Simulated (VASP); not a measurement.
# Te in VASP: a series of runs, part 2 of 2

VASP 6.6.1. The steps go on from the part before.

**4. Single point, LDA**

File POSCAR:

```
Te
1.0
    4.4579994587      0.0000000000      0.0000000000
   -2.2289997294      3.8607407813      0.0000000000
    0.0000000000      0.0000000000      5.9250000000
Te
3
Direct
    0.7450000000      0.0000000000      0.3333333333
    0.0000000000      0.7450000000      0.6666666667
    0.2550000000      0.2550000000      0.0000000000
```

File INCAR.step1:

```
SYSTEM = Te
ALGO = Normal ; EDIFF = 1E-7
ENCUT = 520 ; GGA = CA
ISIF = 2 ; ISMEAR = -1
LASPH = .TRUE. ; LCHARG = .TRUE.
LREAL = .FALSE. ; LWAVE = .FALSE.
NBANDS = 16 ; NELM = 60
PREC = Accurate ; SIGMA = 0.08
```

File KPOINTS.step1:

```
k-points
0
G
  9 9 6
  0 0 0
```

File INCAR.step2:

```
SYSTEM = Te
ALGO = Normal ; EDIFF = 1E-7
ENCUT = 520 ; GGA = CA
ICHARG = 11 ; ISIF = 2
ISMEAR = -5 ; LASPH = .TRUE.
LCHARG = .FALSE. ; LORBIT = 11
LREAL = .FALSE. ; LWAVE = .FALSE.
NEDOS = 2001 ; NELM = 60
PREC = Accurate ; SIGMA = 0.08
```

File KPOINTS.step2:

```
k-points
0
G
  14 14 9
  0 0 0
```

Potentials or basis: VASP PAW LDA potentials, release 64 (Te).

Started as:

```console
$ cat potpaw_LDA.64/Te/POTCAR > POTCAR
$ cp INCAR.step1 INCAR
$ cp KPOINTS.step1 KPOINTS
$ mpirun -np 1 vasp_std > vasp.out
$ cp INCAR.step2 INCAR
$ cp KPOINTS.step2 KPOINTS
$ mpirun -np 1 vasp_std > vasp.out
```

OUTCAR:

```text
SYSTEM = Te
   EDIFF = 1E-7
   ENCUT = 520
   GGA = CA
   ICHARG = 11
   ISIF = 2
   ISMEAR = -5
   LASPH = .TRUE.
   LORBIT = 11
   LREAL = .FALSE.
   NELM = 60
   PREC = Accurate

 ion  position               nearest neighbor table
   1  0.745  0.000  0.333-   3 2.79   2 2.79   3 3.53   3 3.53   2 3.53   2 3.53
   2  0.000  0.745  0.667-   3 2.79   1 2.79   3 3.53   3 3.53   1 3.53   1 3.53
   3  0.255  0.255  0.000-   1 2.79   2 2.79   2 3.53   1 3.53   1 3.53   2 3.53

  LATTYP: Found a hexagonal cell.
 ALAT       =     4.4579994587
 C/A-ratio  =     1.3290714938

  Lattice vectors:

 A1 = (   4.4579994587,   0.0000000000,   0.0000000000)
 A2 = (  -2.2289997294,   3.8607407813,   0.0000000000)
 A3 = (   0.0000000000,   0.0000000000,   5.9250000000)

Analysis of symmetry for initial positions (statically):
=====================================================================
 Subroutine PRICEL returns:
 Original cell was already a primitive cell.

 Routine SETGRP: Setting up the symmetry group for a
 hexagonal supercell.

 Subroutine GETGRP returns: Found  6 space group operations
 (whereof  2 operations were pure point group operations)
[... 554 lines left out ...]
      8       3.0762      2.00000
      9       3.2982      2.00000
     10       8.4203      0.00000
     11       8.6893      0.00000
     12       9.0831      0.00000
     13      10.3986      0.00000

 [... further k-points ...]

------------------------ aborting loop because EDIFF is reached ----------------------------------------

  FORCE on cell =-STRESS in cart. coord.  units (eV):
  Direction    XX          YY          ZZ          XY          YZ          ZX
  --------------------------------------------------------------------------------------
  -------------------------------------------------------------------------------------
  Total       -0.2558288     -0.2558288      0.1917301      0.0000000      0.0000000      0.0000000
  in kB       -4.0193974     -4.0193974      3.0123259      0.0000000      0.0000000      0.0000000
  external PRESSURE =      -1.6754897 kB  Pullay stress =       0.0000000 kB

 VOLUME and BASIS-vectors are now :
 -----------------------------------------------------------------------------
  energy-cutoff  :      520.00
  volume of cell :      101.98
      direct lattice vectors                 reciprocal lattice vectors
     4.457999459  0.000000000  0.000000000     0.224315864  0.129508824  0.000000000
    -2.228999729  3.860740781  0.000000000     0.000000000  0.259017649  0.000000000
     0.000000000  0.000000000  5.925000000     0.000000000  0.000000000  0.168776371

 POSITION                                       TOTAL-FORCE (eV/Angst)
 -----------------------------------------------------------------------------------
      3.32121      0.00000      1.97500        -0.522011     -0.000000      0.000000
     -1.66060      2.87625      3.95000         0.261006     -0.452075     -0.000000
      0.56839      0.98449      0.00000         0.261006      0.452075     -0.000000
 -----------------------------------------------------------------------------------
    total drift:                                0.000009      0.000016     -0.000000

  FREE ENERGIE OF THE ION-ELECTRON SYSTEM (eV)
  ---------------------------------------------------
  free  energy   TOTEN  =       -11.2943491990 eV

  energy  without entropy=      -11.2943491990  energy(sigma->0) =      -11.29434920

 total charge

# of ion       s       p       d       tot
------------------------------------------
    1        1.437   1.843   0.048   3.328
    2        1.437   1.843   0.048   3.328
    3        1.437   1.843   0.048   3.328
--------------------------------------------------
tot          4.310   5.529   0.145   9.984
```

OUTCAR.step1:

```text
SYSTEM = Te
   EDIFF = 1E-7
   ENCUT = 520
   GGA = CA
   ISIF = 2
   ISMEAR = -1
   LASPH = .TRUE.
[... 683 lines left out ...]
      3.32121      0.00000      1.97500        -0.521777      0.000000      0.000000
     -1.66060      2.87625      3.95000         0.260888     -0.451872      0.000000
      0.56839      0.98449      0.00000         0.260888      0.451872     -0.000000
 -----------------------------------------------------------------------------------
    total drift:                                0.000000      0.000000     -0.000000

  FREE ENERGIE OF THE ION-ELECTRON SYSTEM (eV)
  ---------------------------------------------------
  free  energy   TOTEN  =       -11.2941068567 eV

  energy  without entropy=      -11.2917658523  energy(sigma->0) =      -11.29293635
```

It took 2.9 min on 1 thread of AMD EPYC 7R13 (Zen 3), shared host; peak memory 0.31 GiB.

What came out:

```
Valence electrons inside the program's atomic spheres : Te 3.33
```

Caveat: spin-orbit coupling is left out, which moves the levels of the heavy elements.

**5. Electric field gradients, LDA (equal xy, yz and zx shear strains of +1 %)**

File INCAR:

```
PREC     = Accurate       # precision mode
ENCUT    = 520            # plane-wave cutoff, eV
EDIFF    = 1E-8           # SCF threshold, eV
ISMEAR   = -1             # smearing method
SIGMA    = 0.08           # smearing width, eV
LREAL    = False          # projectors in reciprocal space
LASPH    = True           # aspherical terms in the spheres
NELM     = 60             # most SCF steps
ALGO     = Normal         # electronic algorithm
ISIF     = 2              # what is computed and relaxed
LWAVE    = False          # write WAVECAR
LCHARG   = False          # write CHGCAR
GGA      = CA             # functional
LEFG     = True         
NBANDS   = 16             # bands
```

File KPOINTS:

```
Automatic mesh
0
Gamma
  9 9 6
```

File POSCAR:

```
Te
1.0
    4.4579994587      0.0222899973      0.0222899973
   -2.2096960255      3.8495957826      0.0081587053
    0.0296250000      0.0296250000      5.9250000000
Te
3
Direct
    0.7450000000      0.0000000000      0.3333333333
    0.0000000000      0.7450000000      0.6666666667
    0.2550000000      0.2550000000      0.0000000000
```

Potentials or basis: VASP PAW LDA potentials, release 64 (Te).

Started as:

```console
$ cat potpaw_LDA.64/Te/POTCAR > POTCAR
$ mpirun -np 1 vasp_std > vasp.out
```

OUTCAR:

```text
PREC = Accurate
   ENCUT = 520
   EDIFF = 1E-8
   ISMEAR = -1
   LREAL = False
   LASPH = True
   NELM = 60
   ISIF = 2
   GGA = CA

 ion  position               nearest neighbor table
   1  0.745  0.000  0.333-   3 2.78   2 2.79   2 3.51   3 3.53   2 3.54   3 3.55
   2  0.000  0.745  0.667-   1 2.79   3 2.80   1 3.51   3 3.52   3 3.52   1 3.54
   3  0.255  0.255  0.000-   1 2.78   2 2.80   2 3.52   2 3.52   1 3.53   1 3.55

  LATTYP: Found a triclinic cell.
 ALAT       =     4.4774205681
 B/A-ratio  =     2.1632502392
 C/A-ratio  =     0.9956873248
 COS(alpha) =     0.0018593521
 COS(beta)  =     0.5064876926
 COS(gamma) =     0.6830709212

  Lattice vectors:

 A1 = (  -2.2483034332,  -3.8718857799,  -0.0304487026)
 A2 = (  -0.0089824077,  -7.6918565625,   5.8863925921)
 A3 = (  -4.4579994587,  -0.0222899973,  -0.0222899973)

Analysis of symmetry for initial positions (statically):
=====================================================================
 Subroutine PRICEL returns:
 Original cell was already a primitive cell.

 Routine SETGRP: Setting up the symmetry group for a
 triclinic supercell.

 Subroutine GETGRP returns: Found  1 space group operations
 (whereof  1 operations were pure point group operations)
 out of a pool of  2 trial point group operations.

The static configuration has the point symmetry C_1 .

Analysis of symmetry for dynamics (positions and initial velocities):
=====================================================================
 Subroutine PRICEL returns:
 Original cell was already a primitive cell.

 Routine SETGRP: Setting up the symmetry group for a
 triclinic supercell.

 Subroutine GETGRP returns: Found  1 space group operations
 (whereof  1 operations were pure point group operations)
 out of a pool of  2 trial point group operations.

The dynamic configuration has the point symmetry C_1 .

 Subroutine INISYM returns: Found  1 space group operations
 (whereof  1 operations are pure point group operations),
 and found     1 'primitive' translations

----------------------------------------------------------------------------------------

                                     Primitive cell

  volume of cell :     101.9686

  direct lattice vectors                    reciprocal lattice vectors
     4.457999459  0.022289997  0.022289997     0.223682670  0.128399213 -0.001760409
    -2.209696025  3.849595783  0.008158705    -0.001288709  0.259030536 -0.001288709
     0.029625000  0.029625000  5.925000000    -0.000839725 -0.000839725  0.168784769

  length of vectors
     4.458110907  4.438717245  5.925148123     0.257921294  0.259036947  0.168788946

  position of ions in fractional coordinates (direct lattice)
     0.745000000  0.000000000  0.333333333
     1.000000000  0.745000000  0.666666667
     0.255000000  0.255000000  0.000000000

[... 85 lines left out ...]
   POTIM  = 0.5000    time-step for ionic-motion
   TEBEG  =    0.0;   TEEND  =   0.0 temperature during run
   PSTRESS=    0.0 pullay stress
   NELECT =      18.0000    total number of electrons
   NUPDOWN=      -1.0000    fix difference up-down
   EMIN   =  10.00;   EMAX   =-10.00  energy-range for DOS
   EFERMI =   0.00;   METHOD = LEGACY
   ISMEAR =    -1;   SIGMA  =   0.08  broadening in eV -4-tet -1-fermi 0-gaus
   EFERMI_NEDOS =   21; number of points for ismear=-14 and -15
   IALGO  =     38    algorithm
   IMIX   =      4    mixing-type and parameters
     AMIX     =   0.40;   BMIX     =  1.00
     AMIX_MAG =   1.60;   BMIX_MAG =  1.00
  volume/ion in A,a.u.               =      33.99       229.37
  Fermi-wavevector in a.u.,A,eV,Ry     =   0.918354  1.735438 11.474802  0.843374
  Thomas-Fermi vector in A             =   2.043426
   LORBIT       =      0    0 simple, 1 ext, 2 COOP (PROOUT), +10 PAW based schemes
   GGA     = CA    functional components
   LHFCALC =     F    Hartree Fock is set to
   AEXX    =    0.0000 exact exchange contribution
   IVDW    =     0    specifies the selected vdW correction
   LEPSILON=     F    determine dielectric tensor
   LRPA    =     F    only Hartree local field effects (RPA)
 non-spin polarized calculation
  energy-cutoff  :      520.00
  volume of cell :      101.97
 maximum number of plane-waves:      2777
 NGX is ok and might be reduce to    36

 number of electron      17.9999999 magnetization

 Free energy of the ion-electron system (eV)
  ---------------------------------------------------
  ext. energy  EPLUGINS =         0.00000000
  ---------------------------------------------------
  free energy    TOTEN  =       -11.29175804 eV

  energy without entropy =      -11.28939690  energy(sigma->0) =      -11.29057747

 E-fermi :   5.8739     XC(G=0):  -9.2777

 val. band max:        5.8324629192   @ k =   0.3333   0.3333   0.5000
 cond. band min:       6.3443410044   @ k =  -0.0000  -0.0000   0.5000
 fundamental gap:      0.5118780853
 Fermi energy:         5.8739081642

 k-point     1 :       0.0000    0.0000    0.0000
  band No.  band energies     occupation
      1      -8.0211      2.00000
      2      -4.6428      2.00000
      3      -4.6119      2.00000
      4       2.6264      2.00000
      5       2.8780      2.00000
      6       2.8854      2.00000
[... 433 lines left out ...]
      3      -4.4089      2.00000
      4       0.8601      2.00000
      5       1.5403      2.00000
      6       2.2264      2.00000
[... 8 lines left out ...]
     15      12.7695      0.00000
     16      13.4285      0.00000

 [... further k-points ...]

------------------------ aborting loop because EDIFF is reached ----------------------------------------

  FORCE on cell =-STRESS in cart. coord.  units (eV):
  Direction    XX          YY          ZZ          XY          YZ          ZX
  --------------------------------------------------------------------------------------
  -------------------------------------------------------------------------------------
  Total       -0.1073250     -0.3929864      0.2052148      0.0297702     -0.3199065     -0.1838292
  in kB       -1.6863388     -6.1747805      3.2244285      0.4677623     -5.0265167     -2.8884084
  external PRESSURE =      -1.5455636 kB  Pullay stress =       0.0000000 kB

 VOLUME and BASIS-vectors are now :
 -----------------------------------------------------------------------------
  energy-cutoff  :      520.00
  volume of cell :      101.97
      direct lattice vectors                 reciprocal lattice vectors
     4.457999459  0.022289997  0.022289997     0.223682670  0.128399213 -0.001760409
    -2.209696025  3.849595783  0.008158705    -0.001288709  0.259030536 -0.001288709
     0.029625000  0.029625000  5.925000000    -0.000839725 -0.000839725  0.168784769

 POSITION                                       TOTAL-FORCE (eV/Angst)
 -----------------------------------------------------------------------------------
      3.33108      0.02648      1.99161        -0.565793     -0.014985      0.051303
     -1.62647      2.88770      3.95608         0.269649     -0.407320      0.050986
      0.57332      0.98733      0.00776         0.296144      0.422305     -0.102289
 -----------------------------------------------------------------------------------
    total drift:                               -0.000024      0.000031     -0.000003

  FREE ENERGIE OF THE ION-ELECTRON SYSTEM (eV)
  ---------------------------------------------------
  free  energy   TOTEN  =       -11.2917580404 eV

  energy  without entropy=      -11.2893968977  energy(sigma->0) =      -11.29057747

 Electric field gradients (V/A^2)
---------------------------------------------------------------------
 ion       V_xx      V_yy      V_zz      V_xy      V_xz      V_yz
---------------------------------------------------------------------
   1     173.714  -403.248   229.534     6.246     3.818  -335.607
   2    -263.501    37.809   225.692  -250.789   306.373   181.303
   3    -260.383    30.701   229.681   254.349  -290.435   176.778
---------------------------------------------------------------------

 Electric field gradients after diagonalization (V/A^2)
 (convention: |V_zz| > |V_xx| > |V_yy|)
----------------------------------------------------------------------
 ion       V_xx      V_yy      V_zz     asymmetry (V_yy - V_xx)/ V_zz
----------------------------------------------------------------------
   1     374.381   173.781  -548.162       0.366
   2     386.002   179.533  -565.535       0.365
   3     377.137   177.996  -555.133       0.359
----------------------------------------------------------------------

           NMR quadrupolar parameters

 Cq : quadrupolar parameter    Cq=e*Q*V_zz/h
 eta: asymmetry parameters     (V_yy - V_xx)/ V_zz
 Q  : nuclear electric quadrupole moment in mb (millibarn)
----------------------------------------------------------------------
 ion       Cq(MHz)       eta       Q (mb)
----------------------------------------------------------------------
   1      -1.325       0.366       1.000
   2      -1.367       0.365       1.000
   3      -1.342       0.359       1.000
----------------------------------------------------------------------
```

It took 4 min on 1 thread of Intel Xeon Platinum 8488C (Sapphire Rapids), shared host; peak memory 0.43 GiB.

Results:

```
Free energy                             : -11.2918 eV
Pressure                                : -0.2 GPa
Largest force                           : 0.568 eV/Å
Band gap on the k mesh                  : 0.07 eV
Largest electric field gradient by atom : Te -548.2, -565.5, -555.1 V/Å²
```

Forces in eV/Å, atoms in the order of the input:
```
Te  -0.566 -0.015  0.051
Te   0.270 -0.407  0.051
Te   0.296  0.422 -0.102
```

Levels at points of the mesh, in eV from the valence-band top:
```csv
k point,band 7,band 8,band 9,band 10,band 11,band 12
"(0.00, 0.00, 0.00)",-1.65,-1.63,-0.61,0.98,1.11,1.74
"(0.00, 0.00, 0.50)",-1.35,-1.12,-1.08,0.59,0.69,0.74
```

Electric field gradients, principal values (V/Å²):
```
atom    least   middle  greatest (by size)
1 Te  173.781  374.381            -548.162
2 Te  179.533  386.002            -565.535
3 Te  177.996  377.137            -555.133
```

Caveat: the cell differs from its parent crystal (equal xy, yz and zx shear strains of +1 %); the smearing spreads over this small gap; without QUAD_EFG the Cq values of the log hold for a quadrupole moment of 1 mb, not for the nuclei; spin-orbit coupling is left out, which moves the levels of the heavy elements. A k mesh can miss the band edges.

**6. Overview**

```csv
task,cell,k mesh for the DOS,occupations for the DOS,gap on the mesh (eV),pressure (GPa),largest force (eV/Å)
electric field gradients,"a = 4.458, b = 4.458, c = 5.925 Å, angles 90.0, 90.0, 120.0°, 3 atoms",-,-,0.08,-0.2,0.52
single point,"a = 4.458, b = 4.458, c = 5.925 Å, angles 90.0, 90.0, 120.0°, 3 atoms",14 × 14 × 9,tetrahedron,-,-,-
electric field gradients,"a = 4.458, b = 4.439, c = 5.925 Å, angles 89.8, 89.4, 119.6°, 3 atoms",-,-,0.07,-0.2,0.57
```

Alike in all rows: level LDA; potentials or basis VASP PAW LDA potentials, release 64 (Te); no spin polarisation; k mesh 9 × 9 × 6; cutoff (eV) 520; smearing fermi-dirac 0.08 eV.

Caveats: spin-orbit coupling is left out, which moves the levels of the heavy elements; the smearing spreads over this small gap (at least some runs).

Total energies depend on the potentials used, so only differences within one code and one set of settings carry meaning.

The gap in the log of VASP goes by the Fermi energy; the results here count the filled bands.